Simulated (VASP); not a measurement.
# Al3Ni5 (Amm2) in VASP: a series of runs, part 2 of 2

VASP 6.6.1. The steps go on from the part before.

### Step 3. Single point, PBEsol (atoms displaced along a vibrational mode)

INCAR

```
PREC = Accurate ; ENCUT = 520
EDIFF = 1E-6 ; ISMEAR = 0
SIGMA = 0.15 ; LREAL = False
LASPH = True ; NELM = 60
ALGO = Fast ; ISIF = 2
LWAVE = False ; LCHARG = True
GGA = PS ; LELF = True
LVHAR = True ; NBANDS = 40
```

KPOINTS

```
regular mesh
0
Gamma
  8 8 10
```

POSCAR

```
Al3Ni5
1.0
    3.2933322733     -3.6919375996      0.0000000000
    3.2933322733      3.6919375996      0.0000000000
    0.0000000000      0.0000000000      3.7203545688
Al Ni
3 5
Direct
    0.5156071948      0.4843928052      0.0000000000
    0.7788440813      0.2211559187      0.5000000000
    0.2194663237      0.7805336763      0.5000000000
   -0.0156459840      0.0156459840      0.0000000000
    0.0246593539      0.5206667681      0.0000000000
    0.4793332319     -0.0246593539      0.0000000000
    0.2788650241      0.2736095899      0.5000000000
    0.7263904101      0.7211349759      0.5000000000
```

Potentials or basis: VASP PAW PBE potentials, release 64 (Al, Ni).

The run is started by

```console
$ cat potpaw_PBE.64/Al/POTCAR potpaw_PBE.64/Ni/POTCAR > POTCAR
$ mpirun -np 1 vasp_std > vasp.out
```

OUTCAR:

```text
PREC = Accurate
   ENCUT = 520
   EDIFF = 1E-6
   ISMEAR = 0
   LREAL = False
   LASPH = True
   NELM = 60
   ISIF = 2
   GGA = PS

 ion  position               nearest neighbor table
   1  0.516  0.484  0.000-   7 2.38   8 2.38   7 2.38   8 2.38   5 2.46   6 2.46   5 2.50   6 2.50
                             2 2.69   2 2.69   3 2.87   3 2.87
   2  0.779  0.221  0.500-   4 2.40   4 2.40   7 2.46   8 2.46   7 2.52   8 2.52   5 2.59   5 2.59
                             6 2.59   6 2.59   1 2.69   1 2.69   3 3.25   3 3.32   3 3.32
   3  0.219  0.781  0.500-   5 2.40   6 2.40   5 2.40   6 2.40   7 2.42   8 2.42   4 2.54   4 2.54
                             8 2.56   7 2.56   1 2.87   1 2.87   2 3.25   2 3.32   2 3.32
   4  0.984  0.016  0.000-   2 2.40   2 2.40   6 2.48   5 2.48   5 2.48   6 2.48   3 2.54   3 2.54
                             8 2.61   7 2.61   8 2.61   7 2.61
   5  0.025  0.521  0.000-   3 2.40   3 2.40   1 2.46   4 2.48   4 2.48   1 2.50   2 2.59   2 2.59
                             7 2.62   7 2.62   8 2.64   8 2.64   6 2.99
   6  0.479  0.975  0.000-   3 2.40   3 2.40   1 2.46   4 2.48   4 2.48   1 2.50   2 2.59   2 2.59
                             8 2.62   8 2.62   7 2.64   7 2.64   5 2.99
   7  0.279  0.274  0.500-   1 2.38   1 2.38   3 2.42   2 2.46   2 2.52   3 2.56   4 2.61   4 2.61
                             5 2.62   5 2.62   6 2.64   6 2.64   8 2.95
   8  0.726  0.721  0.500-   1 2.38   1 2.38   3 2.42   2 2.46   2 2.52   3 2.56   4 2.61   4 2.61
                             6 2.62   6 2.62   5 2.64   5 2.64   7 2.95

  LATTYP: Found a base centered orthorhombic cell.
 ALAT       =     6.5866645466
 B/A-ratio  =     1.1210340449
 C/A-ratio  =     0.5648313410

  Lattice vectors:

 A1 = (   3.2933322733,  -3.6919375996,   0.0000000000)
 A2 = (   3.2933322733,   3.6919375996,   0.0000000000)
 A3 = (   0.0000000000,   0.0000000000,   3.7203545688)

Analysis of symmetry for initial positions (statically):
=====================================================================
 Subroutine PRICEL returns:
 Original cell was already a primitive cell.

 Routine SETGRP: Setting up the symmetry group for a
 base centered orthorhombic supercell.

 Subroutine GETGRP returns: Found  4 space group operations
 (whereof  4 operations were pure point group operations)
 out of a pool of  8 trial point group operations.

The static configuration has the point symmetry C_2v.

Analysis of symmetry for dynamics (positions and initial velocities):
=====================================================================
 Subroutine PRICEL returns:
 Original cell was already a primitive cell.

 Routine SETGRP: Setting up the symmetry group for a
 base centered orthorhombic supercell.

 Subroutine GETGRP returns: Found  4 space group operations
 (whereof  4 operations were pure point group operations)
 out of a pool of  8 trial point group operations.

The dynamic configuration has the point symmetry C_2v.

 Subroutine INISYM returns: Found  4 space group operations
 (whereof  4 operations are pure point group operations),
 and found     1 'primitive' translations

----------------------------------------------------------------------------------------

                                     Primitive cell

  volume of cell :      90.4699

[... 46 lines left out ...]

  Shift w.r.t. Gamma in fractional coordinates (k-lattice)
     0.000000000  0.000000000  0.000000000

 Subroutine IBZKPT returns following result:
 ===========================================

 Found    126 irreducible k-points:

 Following reciprocal coordinates:
            Coordinates               Weight
  0.000000  0.000000  0.000000      1.000000
  0.125000  0.000000  0.000000      4.000000
  0.250000  0.000000  0.000000      4.000000
  0.375000  0.000000  0.000000      4.000000
  0.500000  0.000000  0.000000      2.000000
  0.125000  0.125000  0.000000      2.000000
[... 16 lines left out ...]
  0.125000  0.000000  0.100000      8.000000
  0.250000  0.000000  0.100000      8.000000
 [... further k-points ...]
   k-points           NKPTS =    126   k-points in BZ     NKDIM =    126   number of bands    NBANDS=     40
   number of dos      NEDOS =    301   number of ions     NIONS =      8
   total plane-waves  NPLWV =  44800
   dimension x,y,z NGX =    40 NGY =   40 NGZ =   28
   dimension x,y,z NGXF=    80 NGYF=   80 NGZF=   56
   ions per type =               3   5
   NGX,Y,Z   is equivalent  to a cutoff of  13.44, 13.44, 12.51 a.u.
   NGXF,Y,Z  is equivalent  to a cutoff of  26.88, 26.88, 25.02 a.u.
 SYSTEM =  unknown system
   PREC   = accura    normal or accurate (medium, high low for compatibility)
   ISTART =      0    job   : 0-new  1-cont  2-samecut
   ICHARG =      2    charge: 1-file 2-atom 10-const
   ISPIN  =      1    spin polarized calculation?
   LNONCOLLINEAR =      F non collinear calculations
   LSORBIT =      F    spin-orbit coupling
   LASPH  =      T    aspherical Exc in radial PAW
   ENCUT  =  520.0 eV  38.22 Ry    6.18 a.u.   9.20  9.20  6.92*2*pi/ulx,y,z
   NELM   =     60;   NELMIN=  2; NELMDL= -5     # of ELM steps
   EDIFF  = 0.1E-05   stopping-criterion for ELM
   LREAL  =      F    real-space projection
[... 7 lines left out ...]
   TEBEG  =    0.0;   TEEND  =   0.0 temperature during run
   PSTRESS=    0.0 pullay stress
   NELECT =      59.0000    total number of electrons
   NUPDOWN=      -1.0000    fix difference up-down
   EMIN   =  10.00;   EMAX   =-10.00  energy-range for DOS
   EFERMI =   0.00;   METHOD = LEGACY
   ISMEAR =     0;   SIGMA  =   0.15  broadening in eV -4-tet -1-fermi 0-gaus
   EFERMI_NEDOS =   21; number of points for ismear=-14 and -15
   IALGO  =     68    algorithm
   IMIX   =      4    mixing-type and parameters
     AMIX     =   0.40;   BMIX     =  1.00
     AMIX_MAG =   1.60;   BMIX_MAG =  1.00
  volume/ion in A,a.u.               =      11.31        76.32
  Fermi-wavevector in a.u.,A,eV,Ry     =   1.419681  2.682808 27.422461  2.015494
  Thomas-Fermi vector in A             =   2.540676
   LORBIT       =      0    0 simple, 1 ext, 2 COOP (PROOUT), +10 PAW based schemes
   GGA     = PS    functional components
   LHFCALC =     F    Hartree Fock is set to
   AEXX    =    0.0000 exact exchange contribution
   IVDW    =     0    specifies the selected vdW correction
   LEPSILON=     F    determine dielectric tensor
   LRPA    =     F    only Hartree local field effects (RPA)
 non-spin polarized calculation
 RMM-DIIS sequential band-by-band and
 Gauss-broadening in eV      SIGMA  =   0.15
  energy-cutoff  :      520.00
  volume of cell :       90.47
 maximum number of plane-waves:      2461
 NGX is ok and might be reduce to    40

 number of electron      58.9999956 magnetization

 Free energy of the ion-electron system (eV)
  ---------------------------------------------------
  ext. energy  EPLUGINS =         0.00000000
  ---------------------------------------------------
  free energy    TOTEN  =       -47.51603384 eV

  energy without entropy =      -47.47211171  energy(sigma->0) =      -47.49407278

 E-fermi :  10.0495     XC(G=0): -12.6250

 val. band max:       10.0477491397   @ k =   0.3750   0.3750   0.3000
 cond. band min:      10.0529727761   @ k =  -0.3750   0.3750   0.4000
 fundamental gap:      0.0052236363
 Fermi energy:        10.0494531865

 k-point     1 :       0.0000    0.0000    0.0000
  band No.  band energies     occupation
      1      -0.8163      2.00000
      2       3.9182      2.00000
      3       4.1260      2.00000
      4       4.9923      2.00000
      5       5.6202      2.00000
      6       5.7515      2.00000
[... 1021 lines left out ...]
     39      17.2881      0.00000
     40      17.5457      0.00000

 [... further k-points ...]
[... 5 lines left out ...]
  --------------------------------------------------------------------------------------
  -------------------------------------------------------------------------------------
  Total       -0.2797060      0.1178353      1.1737964      0.0000000      0.0000000      0.0000000
  in kB       -4.9534542      2.0868051     20.7873494      0.0000000      0.0000000      0.0000000
  external PRESSURE =       5.9735668 kB  Pullay stress =       0.0000000 kB

 VOLUME and BASIS-vectors are now :
 -----------------------------------------------------------------------------
  energy-cutoff  :      520.00
  volume of cell :       90.47
      direct lattice vectors                 reciprocal lattice vectors
     3.293332273 -3.691937600  0.000000000     0.151821911 -0.135430241  0.000000000
     3.293332273  3.691937600  0.000000000     0.151821911  0.135430241  0.000000000
     0.000000000  0.000000000  3.720354569     0.000000000  0.000000000  0.268791585

 POSITION                                       TOTAL-FORCE (eV/Angst)
 -----------------------------------------------------------------------------------
      3.29333     -0.11524      0.00000         0.000000      0.197869      0.000000
      3.29333     -2.05895      1.86018         0.000000     -0.049382      0.000000
      3.29333      2.07143      1.86018         0.000000      0.025979      0.000000
      3.29333     -3.57641      0.00000         0.000000     -0.408857      0.000000
      1.79594      1.83123      0.00000        -0.547640      0.045886      0.000000
      4.79072      1.83123      0.00000         0.547640      0.045886      0.000000
      1.81948     -0.01940      1.86018        -0.000917      0.071310      0.000000
      4.76718     -0.01940      1.86018         0.000917      0.071310      0.000000
 -----------------------------------------------------------------------------------
    total drift:                                0.000000     -0.000910      0.000000

  FREE ENERGIE OF THE ION-ELECTRON SYSTEM (eV)
  ---------------------------------------------------
  free  energy   TOTEN  =       -47.5160338423 eV

  energy  without entropy=      -47.4721117081  energy(sigma->0) =      -47.49407278
```

Run time: 11 min. Hardware: 1 thread of Intel Xeon 8259CL, shared host; peak memory 0.42 GiB.

What came out:

```
Free energy            : -47.5160 eV
Pressure               : 0.6 GPa
Largest force          : 0.550 eV/Å
Band gap on the k mesh : zero (an odd number of electrons rules out a gap without spin polarisation)
```

Forces on the atoms (eV/Å):
```
Al   0.000  0.198  0.000
Al   0.000 -0.049  0.000
Al   0.000  0.026  0.000
Ni   0.000 -0.409  0.000
Ni  -0.548  0.046  0.000
Ni   0.548  0.046  0.000
Ni  -0.001  0.071  0.000
Ni   0.001  0.071  0.000
```

Stress tensor (GPa, compression positive):
```
-0.50  0.00  0.00
 0.00  0.21  0.00
 0.00  0.00  2.08
```

Caveat: the cell differs from its parent crystal (atoms displaced along a vibrational mode); the PAW data sets were made with another functional, which shifts forces and pressure a little. Spin polarisation is off, so any magnetic state and its effect on volume and gap are missing.

### Step 4. Single point, PBEsol (atoms displaced along a vibrational mode)

INCAR

```
  PREC = Accurate
  ENCUT = 520
  EDIFF = 1E-6
  ISMEAR = 0
  SIGMA = 0.15
  LREAL = False
  LASPH = True
  NELM = 80
  ALGO = Fast
  ISIF = 2
  LWAVE = False
  LCHARG = True
  GGA = PS
  LELF = True
  LVHAR = True
  NBANDS = 40
```

KPOINTS is that of step 3.

POSCAR

```
Al3Ni5
1.0
    3.2933322733     -3.6919375996      0.0000000000
    3.2933322733      3.6919375996      0.0000000000
    0.0000000000      0.0000000000      3.7203545688
Al Ni
3 5
Direct
    0.4895952035      0.5104047965      0.0000000000
    0.7802520771      0.2197479229      0.5000000000
    0.2208743195      0.7791256805      0.5000000000
    0.0104306560     -0.0104306560      0.0000000000
   -0.0164395693      0.4862221546      0.0000000000
    0.5137778454      0.0164395693      0.0000000000
    0.2744854956      0.2779891184      0.5000000000
    0.7220108816      0.7255145044      0.5000000000
```

The run is started by

```console
$ cat potpaw_PBE.64/Al/POTCAR potpaw_PBE.64/Ni/POTCAR > POTCAR
$ mpirun -np 1 vasp_std > vasp.out
```

It took 12 min on 1 thread of Intel Xeon 8259CL, shared host; peak memory 0.42 GiB.

Results (log left out):

```
Free energy            : -47.5810 eV
Pressure               : 0.4 GPa
Largest force          : 0.353 eV/Å
Band gap on the k mesh : zero (an odd number of electrons rules out a gap without spin polarisation)
```

Forces on the atoms (eV/Å):
```
Al   0.000 -0.125  0.000
Al   0.000 -0.013  0.000
Al   0.000  0.027  0.000
Ni   0.000  0.268  0.000
Ni   0.351 -0.033  0.000
Ni  -0.351 -0.033  0.000
Ni  -0.003 -0.046  0.000
Ni   0.003 -0.046  0.000
```

Stress tensor (GPa, compression positive):
```
-0.27  0.00  0.00
 0.00  0.28  0.00
 0.00  0.00  1.14
```

Levels at points of the mesh, in eV from the Fermi level:
```
           k point  band 26  band 27  band 28  band 29  band 30  band 31  band 32  band 33
(0.00, 0.00, 0.00)    -0.94    -0.88    -0.74    -0.61    -0.56     0.07     0.43     2.09
(0.50, 0.00, 0.00)    -1.01    -0.97    -0.76    -0.32    -0.22     1.15     2.01     2.24
(0.50, 0.50, 0.00)    -1.10    -1.07    -1.03    -0.55     3.12     3.32     3.60     3.69
(0.00, 0.00, 0.50)    -1.37    -1.23    -1.12    -0.74    -0.71    -0.34     2.14     2.48
(0.50, 0.00, 0.50)    -1.23    -1.16    -1.08    -0.57     0.67     0.97     1.00     1.03
(0.50, 0.50, 0.50)    -1.33    -1.25    -1.11    -1.08    -0.15    -0.11     0.10     0.14
```

Caveat: the cell differs from its parent crystal (atoms displaced along a vibrational mode); the PAW data sets were made with another functional, which shifts forces and pressure a little. Spin polarisation is off, so any magnetic state and its effect on volume and gap are missing.

### Step 5. The runs side by side

```csv
cell,gap on the mesh (eV),pressure (GPa),largest force (eV/Å)
"as given, atomic positions A",none,0.9,0.77
"as given, atomic positions B",none,0.6,0.55
"as given, atomic positions C",none,0.4,0.35
```

Alike in all rows: task single point; level PBEsol; potentials or basis VASP PAW PBE potentials, release 64 (Al, Ni); no spin polarisation; k mesh 8 × 8 × 10; cutoff (eV) 520; smearing gaussian 0.15 eV.

Caveats: the PAW data sets were made with another functional, which shifts forces and pressure a little.

Total energies depend on the potentials used, so only differences within one code and one set of settings carry meaning.
